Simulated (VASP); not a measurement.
# K7Ta8O24 (a cell with a defect) in VASP: further runs

Runs on K7Ta8O24 (a cell with a defect). Level: PBE. Tasks: single point.

Program: VASP 6.6.1. These are calculated values, not measurements. Logs are shortened: lines on timing, memory, paths and dates and some standing lists are left out, and cuts for length are marked.

## (1) The cell of the first run

The cell holds a defect, 39 atoms: a = 8.046 Å, b = 8.046 Å, c = 8.046 Å, α = 90.00°, β = 90.00°, γ = 90.00°.

## (2) Single point, PBE, collinear spin

INCAR reads:

```
SYSTEM = K7Ta8O24
PREC = Accurate
ENCUT = 520
EDIFF = 1E-6
ISMEAR = -1
SIGMA = 0.01
LREAL = Auto
LASPH = .TRUE.
NELM = 200
ALGO = Normal
ISIF = 2
LWAVE = .FALSE.
LCHARG = .TRUE.
ISPIN = 2
MAGMOM = -0.01 -0.01 0 -0.01 -0.01 -0.01 0 -0.01 0.02 0.05 0.07 0.04 0.04 0.08 0.02 0.03 0.03 0.04 0.02 0.06 0.02 0.05 0.08 0.04 0.05 0.1 0.02 0.03 0.06 0.04 0.02 0.08 0 0 0 0 0 0 0
LORBIT = 11
NUPDOWN = 1.0
LMAXMIX = 4
GGA = PE
LELF = .TRUE.
LVHAR = .TRUE.
NBANDS = 176
GGA_COMPAT = .FALSE.
```

KPOINTS reads:

```
Automatic mesh
0
G
  1 1 1
  0 0 0
```

POSCAR reads:

```
K7Ta8O24
1.0
    8.0464028700      0.0000000000      0.0000000000
    0.0000000000      8.0464028700      0.0000000000
    0.0000000000      0.0000000000      8.0464028700
Ta O K
8 24 7
Direct
    0.0115082250     -0.0087378015     -0.0174773271
    0.0128244185     -0.0097043483      0.4883984326
   -0.0068096216      0.4837499061     -0.0164195072
   -0.0075009086      0.4840501734      0.4889475507
    0.5058353005     -0.0114284921     -0.0168850720
    0.5069674652     -0.0122536972      0.4874219287
    0.4863245054      0.4843995203     -0.0167566597
    0.4865688945      0.4847655829      0.4890100302
   -0.0053852191      0.2555976382      0.0222955614
   -0.0195186210      0.0092900486      0.2581941740
    0.2450188331      0.0191252807      0.0107027269
   -0.0073327950      0.2557985850      0.5197519897
   -0.0251029331      0.0074980494      0.7547363201
    0.2454788417      0.0223947148      0.5079242548
   -0.0005533346      0.7618042087      0.0181806119
    0.0164009200      0.5114866056      0.2584165289
    0.2535920753      0.5208369913      0.0101773363
   -0.0014204484      0.7609146448      0.5199042681
    0.0146466005      0.5150229449      0.7553952564
    0.2532875179      0.5239273934      0.5061268009
    0.5021555188      0.2580793028      0.0228944643
    0.4792987119      0.0100846515      0.2572257225
    0.7411011012      0.0193092379      0.0088601822
    0.5012602317      0.2572724483      0.5182789843
    0.4808691765      0.0113763644      0.7546254091
    0.7414583464      0.0209658767      0.5067716918
    0.5009503491      0.7583622387      0.0171262299
    0.5155914783      0.5103583811      0.2586977099
    0.7578214587      0.5177727017      0.0078105718
    0.5010054585      0.7582442990      0.5208718368
    0.5198015245      0.5116909897      0.7555821713
    0.7566921923      0.5206585463      0.5068955059
    0.2469546509      0.2481322280      0.2459743643
    0.2511187019      0.7481616159      0.2456338012
    0.2515037240      0.7476692284      0.7464509763
    0.7459584510      0.2486112571      0.2471877923
    0.7448326545      0.2476309906      0.7466793594
    0.7533058522      0.7468989870      0.2455878188
    0.7530638311      0.7470769166      0.7474693199
```

Potentials or basis: VASP PAW PBE potentials, release 64 (Ta_pv, O, K_sv).

Command:

```console
$ cat potpaw_PBE.64/Ta_pv/POTCAR potpaw_PBE.64/O/POTCAR potpaw_PBE.64/K_sv/POTCAR > POTCAR
$ mpirun -np 1 vasp_gam > vasp.out
```

OUTCAR:

```text
SYSTEM = K7Ta8O24
   PREC = Accurate
   ENCUT = 520
   EDIFF = 1E-6
   ISMEAR = -1
   LREAL = Auto
   LASPH = .TRUE.
   NELM = 200
   ISIF = 2
   ISPIN = 2
   LORBIT = 11
   NUPDOWN = 1.0
   GGA = PE

 ion  position               nearest neighbor table
   1  0.012  0.991  0.983-  13 1.86  15 1.87  11 1.91   9 2.16  23 2.20  10 2.24  35 3.34  39 3.43
                            34 3.47  33 3.51  37 3.53  38 3.56  36 3.66
   2  0.013  0.990  0.488-  18 1.87  10 1.88  14 1.90  12 2.16  13 2.17  26 2.20  34 3.36  33 3.41
                            35 3.44  38 3.47  39 3.54  36 3.56  37 3.64
   3  0.993  0.484  0.984-  19 1.86   9 1.86  29 1.92  17 2.13  16 2.23  15 2.26  37 3.35  39 3.44
                            36 3.47  33 3.50  35 3.53  38 3.56  34 3.64
   4  0.992  0.484  0.489-  12 1.85  16 1.88  32 1.93  20 2.13  19 2.17  18 2.24  36 3.36  33 3.41
                            37 3.45  38 3.47  39 3.54  34 3.56  35 3.62
   5  0.506  0.989  0.983-  25 1.86  27 1.87  23 1.92  11 2.12  21 2.19  22 2.22  39 3.37  35 3.40
                            37 3.42  38 3.49  34 3.52  36 3.55  33 3.63
   6  0.507  0.988  0.487-  30 1.87  22 1.87  26 1.91  14 2.13  25 2.17  24 2.18  38 3.39  34 3.43
                            36 3.44  39 3.47  35 3.51  37 3.52  33 3.54
   7  0.486  0.484  0.983-  21 1.85  31 1.86  17 1.91  29 2.21  27 2.22  28 2.24  37 3.40  35 3.42
                            33 3.43  36 3.53  34 3.54  39 3.56  38 3.68
   8  0.487  0.485  0.489-  24 1.85  28 1.88  20 1.91  31 2.17  32 2.20  30 2.22  33 3.34  36 3.43
                            34 3.45  37 3.50  35 3.51  38 3.59  39 3.66
   9  0.995  0.256  0.022-   3 1.86   1 2.16  36 2.70  33 2.71
[... 11 lines left out ...]
  21  0.502  0.258  0.023-   7 1.85   5 2.19  36 2.67  33 2.73
  22  0.479  0.010  0.257-   6 1.87   5 2.22  33 2.68  34 2.80  36 2.88
  23  0.741  0.019  0.009-   5 1.92   1 2.20  36 2.66  37 2.80
  24  0.501  0.257  0.518-   8 1.85   6 2.18  37 2.69
  25  0.481  0.011  0.755-   5 1.86   6 2.17  35 2.81  37 2.85
  26  0.741  0.021  0.507-   6 1.91   2 2.20  37 2.66  36 2.78
  27  0.501  0.758  0.017-   5 1.87   7 2.22  34 2.73  38 2.74
  28  0.516  0.510  0.259-   8 1.88   7 2.24  38 2.70  36 2.81  34 2.86
  29  0.758  0.518  0.008-   3 1.92   7 2.21  38 2.66  39 2.79
  30  0.501  0.758  0.521-   6 1.87   8 2.22  35 2.71  39 2.73
  31  0.520  0.512  0.756-   7 1.86   8 2.17  39 2.67  37 2.79  35 2.88
  32  0.757  0.521  0.507-   4 1.93   8 2.20  39 2.66  38 2.78
  33  0.247  0.248  0.246-  11 2.64  22 2.68   9 2.71  21 2.73  14 2.78  16 2.82  10 2.88   8 3.34
                             4 3.41   2 3.41   7 3.43   3 3.50   1 3.51   6 3.54   5 3.63
  34  0.251  0.748  0.246-  17 2.63  16 2.68  27 2.73  15 2.73  20 2.77  22 2.80  28 2.86  11 2.89
                             2 3.36   6 3.43   8 3.45   1 3.47   5 3.52   7 3.54   4 3.56   3 3.64
  35  0.252  0.748  0.746-  20 2.64  19 2.67  30 2.71  18 2.73  17 2.80  25 2.81  31 2.88   1 3.34
                             5 3.40   7 3.42   2 3.44   6 3.51   8 3.51   3 3.53   4 3.62
  36  0.746  0.249  0.247-  23 2.66  21 2.67  10 2.70   9 2.70  26 2.78  28 2.81  22 2.88   4 3.36
                             8 3.43   6 3.44   3 3.47   7 3.53   5 3.55   2 3.56   1 3.66
  37  0.745  0.248  0.747-  26 2.66  13 2.68  24 2.69  12 2.70  31 2.79  23 2.80  25 2.85   3 3.35
                             7 3.40   5 3.42   4 3.45   8 3.50   6 3.52   1 3.53   2 3.64
  38  0.753  0.747  0.246-  29 2.66  15 2.70  28 2.70  27 2.74  32 2.78  10 2.79  16 2.84   6 3.39
                             4 3.47   2 3.47   5 3.49   3 3.56   1 3.56   8 3.59   7 3.68
  39  0.753  0.747  0.747-  32 2.66  31 2.67  18 2.70  30 2.73  13 2.75  29 2.79  19 2.81   5 3.37
                             1 3.43   3 3.44   6 3.47   4 3.54   2 3.54   7 3.56   8 3.66

  LATTYP: Found a simple cubic cell.
 ALAT       =     8.0464028700

  Lattice vectors:

 A1 = (   8.0464028700,   0.0000000000,   0.0000000000)
 A2 = (   0.0000000000,   8.0464028700,   0.0000000000)
 A3 = (   0.0000000000,   0.0000000000,   8.0464028700)

Analysis of symmetry for initial positions (statically):
=====================================================================
 Subroutine PRICEL returns:
 Original cell was already a primitive cell.

 Routine SETGRP: Setting up the symmetry group for a
 simple cubic supercell.

 Subroutine GETGRP returns: Found  1 space group operations
 (whereof  1 operations were pure point group operations)
 out of a pool of 48 trial point group operations.

The static configuration has the point symmetry C_1 .

Analysis of symmetry for dynamics (positions and initial velocities):
=====================================================================
 Subroutine PRICEL returns:
 Original cell was already a primitive cell.

 Routine SETGRP: Setting up the symmetry group for a
 simple cubic supercell.

 Subroutine GETGRP returns: Found  1 space group operations
[... 26 lines left out ...]
     AMIX     =   0.40;   BMIX     =  1.00
     AMIX_MAG =   1.60;   BMIX_MAG =  1.00
  volume/ion in A,a.u.               =      13.36        90.14
  Fermi-wavevector in a.u.,A,eV,Ry     =   1.354400  2.559446 24.958532  1.834400
  Thomas-Fermi vector in A             =   2.481575
   LORBIT       =     11    0 simple, 1 ext, 2 COOP (PROOUT), +10 PAW based schemes
   GGA     = PE    functional components
   LHFCALC =     F    Hartree Fock is set to
   AEXX    =    0.0000 exact exchange contribution
   IVDW    =     0    specifies the selected vdW correction
   LEPSILON=     F    determine dielectric tensor
   LRPA    =     F    only Hartree local field effects (RPA)
 spin polarized calculation
  energy-cutoff  :      520.00
  volume of cell :      520.96
 maximum number of plane-waves:      6975
 NGX is ok and might be reduce to    60

 number of electron     294.9999988 magnetization       0.9999990

 Free energy of the ion-electron system (eV)
  ---------------------------------------------------
  ext. energy  EPLUGINS =         0.00000000
  ---------------------------------------------------
  free energy    TOTEN  =      -319.99214268 eV

  energy without entropy =     -319.98156760  energy(sigma->0) =     -319.98685514

 E-fermi :   1.2726     XC(G=0): -10.4999

 val. band max:        1.2574760023   @ k =   0.0000   0.0000   0.0000
 cond. band min:       1.2867248463   @ k =   0.0000   0.0000   0.0000
 fundamental gap:      0.0292488440
 Fermi energy:         1.5363598277

 spin component 1

 k-point     1 :       0.0000    0.0000    0.0000
  band No.  band energies     occupation
      1     -32.8604      1.00000
      2     -32.8391      1.00000
      3     -32.8384      1.00000
      4     -32.7928      1.00000
      5     -32.7908      1.00000
      6     -32.7886      1.00000
[... 151 lines left out ...]
    158       6.2704      0.00000
    159       6.3604      0.00000
 Fermi energy:         1.2726386702

 spin component 2

 k-point     1 :       0.0000    0.0000    0.0000
  band No.  band energies     occupation
      1     -32.8648      1.00000
      2     -32.8445      1.00000
      3     -32.8434      1.00000
      4     -32.7997      1.00000
      5     -32.7964      1.00000
      6     -32.7957      1.00000
[... 151 lines left out ...]
    158       6.2973      0.00000
    159       6.3751      0.00000
 [bands above 159 left out]

------------------------ aborting loop because EDIFF is reached ----------------------------------------

  FORCE on cell =-STRESS in cart. coord.  units (eV):
  Direction    XX          YY          ZZ          XY          YZ          ZX
  --------------------------------------------------------------------------------------
  -------------------------------------------------------------------------------------
  Total        1.0972429     18.0844421     14.3314949     -0.1750970      2.2454345     -0.1328386
  in kB        3.3744893     55.6173609     44.0754502     -0.5384980      6.9056674     -0.4085352
  external PRESSURE =      34.3557668 kB  Pullay stress =       0.0000000 kB

 VOLUME and BASIS-vectors are now :
 -----------------------------------------------------------------------------
  energy-cutoff  :      520.00
  volume of cell :      520.96
      direct lattice vectors                 reciprocal lattice vectors
     8.046402870  0.000000000  0.000000000     0.124279136  0.000000000  0.000000000
     0.000000000  8.046402870  0.000000000     0.000000000  0.124279136  0.000000000
     0.000000000  0.000000000  8.046402870     0.000000000  0.000000000  0.124279136

 POSITION                                       TOTAL-FORCE (eV/Angst)
 -----------------------------------------------------------------------------------
      0.09260      7.97609      7.90577        -0.055723      0.093958      0.092168
      0.10319      7.96832      3.92985        -0.055593      0.089528      0.079711
      7.99161      3.89245      7.91428         0.072804      0.087656      0.097488
      7.98605      3.89486      3.93427         0.064420      0.088062      0.073851
      4.07015      7.95444      7.91054        -0.056424      0.085951      0.096274
      4.07926      7.94780      3.92199        -0.059436      0.081899      0.076783
[... 31 lines left out ...]
      6.06140      6.00985      1.97610        -0.001088      0.004754      0.009483
      6.05945      6.01128      6.01444         0.004454      0.003411      0.000964
 -----------------------------------------------------------------------------------
    total drift:                                0.009654     -0.039192     -0.043371

  FREE ENERGIE OF THE ION-ELECTRON SYSTEM (eV)
  ---------------------------------------------------
  free  energy   TOTEN  =      -319.9921426843 eV

  energy  without entropy=     -319.9815675987  energy(sigma->0) =     -319.98685514

 total charge

# of ion       s       p       d       tot
------------------------------------------
    1        0.336   6.336   2.182   8.853
    2        0.337   6.346   2.182   8.866
    3        0.336   6.330   2.177   8.843
    4        0.337   6.340   2.173   8.850
    5        0.337   6.340   2.178   8.855
    6        0.338   6.351   2.174   8.863
[... 31 lines left out ...]
   38        1.961   5.606   0.046   7.612
   39        1.962   5.607   0.048   7.618
--------------------------------------------------
tot         53.967 173.848  17.770 245.585

 magnetization (x)

# of ion       s       p       d       tot
------------------------------------------
    1       -0.001  -0.001  -0.012  -0.014
    2       -0.001  -0.001  -0.016  -0.018
    3       -0.000  -0.001  -0.009  -0.010
    4       -0.001  -0.001  -0.013  -0.014
    5       -0.001  -0.001  -0.014  -0.016
    6       -0.001  -0.001  -0.017  -0.020
[... 31 lines left out ...]
   38       -0.000  -0.000  -0.000  -0.001
   39       -0.000  -0.000  -0.000  -0.001
--------------------------------------------------
tot          0.009   0.942  -0.102   0.849
```

Run time: 7.4 min. Hardware: 1 thread of Oxide Virtual Turin-like, shared host; peak memory 0.64 GiB.

Results:

```yaml
Free_energy: -319.9921 eV
Pressure: 3.4 GPa
Largest_force: 0.150 eV/Å
Net_moment: 1.00 μB per cell
Site_moments: Ta -0.01, -0.02 (each value once); O +0.02, +0.04, +0.06, +0.03, +0.07, +0.01, +0.05, +0.09 (each value once); K -0.00 μB
Valence_electrons_inside_the_program's_atomic_spheres: Ta 8.85, 8.87, 8.84, 8.86 (each value once); O 5.08, 5.05, 5.07, 5.06, 5.04 (each value once); K 7.62, 7.61 (each value once)
```

Forces in eV/Å, atoms in the order of the input:
```
Ta  -0.056  0.094  0.092
Ta  -0.056  0.090  0.080
Ta   0.073  0.088  0.097
Ta   0.064  0.088  0.074
Ta  -0.056  0.086  0.096
Ta  -0.059  0.082  0.077
Ta   0.053  0.101  0.091
Ta   0.061  0.098  0.084
O   -0.002 -0.124  0.020
O   -0.025  0.010 -0.130
O    0.085  0.023  0.006
O    0.005 -0.128  0.027
O   -0.023  0.016 -0.123
O    0.089  0.024  0.015
O   -0.010 -0.133  0.023
O    0.014  0.011 -0.124
O   -0.084  0.025  0.008
O   -0.009 -0.130  0.026
O    0.016  0.013 -0.121
O   -0.085  0.020  0.010
O    0.008 -0.141  0.022
O   -0.019  0.012 -0.121
O    0.086  0.016  0.011
O    0.004 -0.138  0.030
O   -0.028  0.021 -0.130
O    0.092  0.016  0.014
O    0.004 -0.125  0.022
O    0.015  0.013 -0.128
O   -0.087  0.024  0.012
O    0.001 -0.123  0.026
O    0.020  0.015 -0.121
O   -0.089  0.020  0.010
K   -0.006  0.008  0.003
K    0.003  0.001 -0.001
K    0.004  0.002 -0.002
K   -0.005  0.009  0.005
K   -0.003  0.010  0.005
K   -0.001  0.005  0.009
K    0.004  0.003  0.001
```

Caveat: the k points lie up to 0.78 Å⁻¹ apart; spin-orbit coupling is left out, which moves the levels of the heavy elements; the total moment is fixed, so each spin has its own Fermi level and the state may be an excited one.

## (3) Single point, PBE, collinear spin

INCAR reads:

```
SYSTEM = K7Ta8O24
  PREC = Accurate
  ENCUT = 520
  EDIFF = 1E-6
  ISMEAR = -1
  SIGMA = 0.01
  LREAL = Auto
  LASPH = .TRUE.
  NELM = 200
  ALGO = Normal
  ISIF = 2
  LWAVE = .FALSE.
  LCHARG = .TRUE.
  ISPIN = 2
  MAGMOM = -0.01 0 -0.01 0 -0.01 0 -0.01 0 0.08 0.02 0.08 0.01 0.02 0.01 0.11 0.03 0.06 0.01 0.03 0.03 0.06 0.03 0.11 0.03 0.03 0.01 0.1 0.05 0.11 0.02 0.04 0.02 0 0 0 0 0 0 0
  LORBIT = 11
  NUPDOWN = 1.0
  LMAXMIX = 4
  GGA = PE
  LELF = .TRUE.
  LVHAR = .TRUE.
  NBANDS = 176
  GGA_COMPAT = .FALSE.
```

KPOINTS reads:

```
regular mesh
0
G
  1 1 1
  0 0 0
```

POSCAR reads:

```
K7Ta8O24
1.0
    8.0464028700      0.0000000000      0.0000000000
    0.0000000000      8.0464028700      0.0000000000
    0.0000000000      0.0000000000      8.0464028700
Ta O K
8 24 7
Direct
    0.0138074121     -0.0144413599     -0.0153352998
    0.0124369860     -0.0134694971      0.4788678944
   -0.0065056400      0.4792678247     -0.0147861103
   -0.0059114614      0.4790474778      0.4799325938
    0.5079344231     -0.0170049900     -0.0162972203
    0.5067750231     -0.0161842505      0.4793832800
    0.4875395954      0.4800072855     -0.0146885511
    0.4871973307      0.4797234320      0.4795120332
   -0.0060439430      0.2510907088      0.0161888489
   -0.0242190210      0.0026666574      0.2510551650
    0.2464508715      0.0176191774      0.0040831910
   -0.0045141911      0.2508743388      0.5185764456
   -0.0186554169      0.0045762064      0.7544470614
    0.2459528850      0.0144417328      0.5068985565
   -0.0003217587      0.7561979059      0.0162230256
    0.0154900273      0.5103960200      0.2517393216
    0.2542225430      0.5191818092      0.0024097725
    0.0003540713      0.7570914729      0.5146053543
    0.0173135751      0.5066764697      0.7546599515
    0.2544591705      0.5162020927      0.5063719858
    0.5020675779      0.2525552142      0.0147278233
    0.4818406514      0.0066145085      0.2508673792
    0.7424205694      0.0162742286      0.0030102892
    0.5031145054      0.2533829132      0.5190581515
    0.4803033184      0.0053471098      0.7534679903
    0.7419683176      0.0146781117      0.5051084398
    0.5019587094      0.7535260287      0.0172039609
    0.5207476021      0.5070382463      0.2518795085
    0.7576420294      0.5157678614      0.0031243775
    0.5019456601      0.7535984834      0.5134494341
    0.5164451827      0.5055503765      0.7549347327
    0.7587257435      0.5131655805      0.5040973048
    0.2479424697      0.2434128680      0.7422719315
    0.2523743880      0.7430060484      0.2426433316
    0.2521175030      0.7433440876      0.7420028672
    0.7457835628      0.2429152544      0.2429537809
    0.7469094075      0.2438801576      0.7435173327
    0.7540386801      0.7423723490      0.2436677645
    0.7541459330      0.7421757395      0.7419214643
```

Potentials or basis: VASP PAW PBE potentials, release 64 (Ta_pv, O, K_sv).

Command:

```console
$ cat potpaw_PBE.64/Ta_pv/POTCAR potpaw_PBE.64/O/POTCAR potpaw_PBE.64/K_sv/POTCAR > POTCAR
$ mpirun -np 1 vasp_gam > vasp.out
```

It took 8.3 min on 1 thread of Oxide Virtual Turin-like, shared host; peak memory 0.63 GiB.

Results (log left out):

- Free energy: -319.9925 eV
- Pressure: 3.4 GPa
- Largest force: 0.146 eV/Å
- Net moment: 1.00 μB per cell
- Site moments: Ta -0.02, -0.01 (each value once); O +0.03, +0.04, +0.07, +0.02, +0.06, +0.05, +0.09, +0.01 (each value once); K -0.00 μB
- Valence electrons inside the program's atomic spheres: Ta 8.87, 8.85, 8.84, 8.86 (each value once); O 5.07, 5.05, 5.08, 5.06, 5.04 (each value once); K 7.62, 7.61 (each value once)

Forces on the atoms (eV/Å):
```
Ta  -0.063  0.089  0.083
Ta  -0.056  0.094  0.089
Ta   0.062  0.099  0.080
Ta   0.070  0.089  0.089
Ta  -0.056  0.085  0.078
Ta  -0.057  0.087  0.097
Ta   0.057  0.099  0.082
Ta   0.058  0.096  0.090
O    0.002 -0.134  0.023
O   -0.024  0.013 -0.125
O    0.092  0.025  0.014
O    0.002 -0.124  0.019
O   -0.025  0.011 -0.124
O    0.084  0.015  0.010
O   -0.009 -0.133  0.016
O    0.015  0.011 -0.124
O   -0.079  0.023  0.011
O   -0.006 -0.131  0.019
O    0.018  0.017 -0.118
O   -0.081  0.019  0.014
O    0.003 -0.144  0.023
O   -0.026  0.021 -0.128
O    0.088  0.018  0.011
O    0.006 -0.140  0.024
O   -0.023  0.016 -0.121
O    0.092  0.009  0.010
O   -0.003 -0.128  0.018
O    0.023  0.015 -0.124
O   -0.083  0.022  0.009
O   -0.004 -0.120  0.018
O    0.017  0.016 -0.119
O   -0.090  0.020  0.010
K    0.000  0.006  0.005
K   -0.002  0.006  0.011
K   -0.003  0.010  0.007
K    0.000  0.008  0.006
K   -0.001  0.007  0.004
K    0.002  0.006  0.004
K    0.004  0.003  0.006
```

Stress tensor (GPa, compression positive):
```
 0.34 -0.05 -0.04
-0.05  5.55  0.69
-0.04  0.69  4.38
```

Caveat: the k points lie up to 0.78 Å⁻¹ apart; spin-orbit coupling is left out, which moves the levels of the heavy elements; the total moment is fixed, so each spin has its own Fermi level and the state may be an excited one.
